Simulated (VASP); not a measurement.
Set up this calculation in VASP 6.6.1, as the native input.

```
Task                   : single point
Functional             : PBEsol
Potentials or basis    : VASP PAW PBE potentials, release 64 (Sn_d, O)
Cutoff                 : 520 eV
k mesh                 : 10 × 10 × 10
Occupations            : gaussian, width 0.05 eV
Spin                   : no spin polarisation
Dipole correction      : no
Further INCAR settings : ALGO = Normal; EDIFF = 1e-07; NBANDS = 35
```

The structure of SnO2 lies in POSCAR:

```
SnO2
1.0
   -2.0054999738      2.0054999738      5.1227446880
    2.0054999738     -2.0054999738      5.1227446880
    2.0054999738      2.0054999738     -5.1227446880
Sn O
2 4
Direct
    0.7500000000      0.2500000000      0.5000000000
    0.0000000000      0.0000000000      0.0000000000
    0.8096954654      0.8819966381     -0.0723011727
    0.9529187786      0.4529187786      0.5000000000
    0.2029187786      0.2029187786      0.0000000000
    0.5470812214      0.0470812214      0.5000000000
```

This cell differs from its parent crystal: atom 3 (O) moved by -0.290 Å along [0 1 0] and +0.870 Å along [0 0 1].

These files were run (other wordings do the same):

INCAR

```
SYSTEM = SnO2
ALGO = Normal
EDIFF = 1E-7
ENCUT = 520
GGA = PS
ISIF = 2
ISMEAR = 0
LASPH = .True.
LCHARG = .False.
LREAL = .False.
LWAVE = .False.
NBANDS = 35
NELM = 100
PREC = Accurate
SIGMA = 0.05
```

KPOINTS

```
k-points
0
Gamma
  10 10 10
  0 0 0
```

Potentials or basis: VASP PAW PBE potentials, release 64 (Sn_d, O).

Launch:

```console
$ cat potpaw_PBE.64/Sn_d/POTCAR potpaw_PBE.64/O/POTCAR > POTCAR
$ mpirun -np 1 vasp_std > vasp.out
```

Results of the run:

```yaml
Pressure: 83.0 GPa
Largest_force: 96.344 eV/Å
Band_gap_on_the_k_mesh: 0.09 eV (least direct gap 0.50 eV)
```

Caveat: the cell differs from its parent crystal (atom 3 (O) moved by -0.290 Å along [0 1 0] and +0.870 Å along [0 0 1]); atoms lie so close that the PAW spheres overlap strongly, which falsifies energies and pressures; the stress differs along the axes, from 23 to 203 GPa; semilocal functionals underestimate gaps, and a narrow one can read as zero; the PAW data sets were made with another functional, which shifts forces and pressure a little; spin-orbit coupling is left out, which moves the levels of the heavy elements.

Run time: 23 min on 1 thread of AMD EPYC 9R45 (Zen 5) (shared host), peak memory 0.75 GiB.
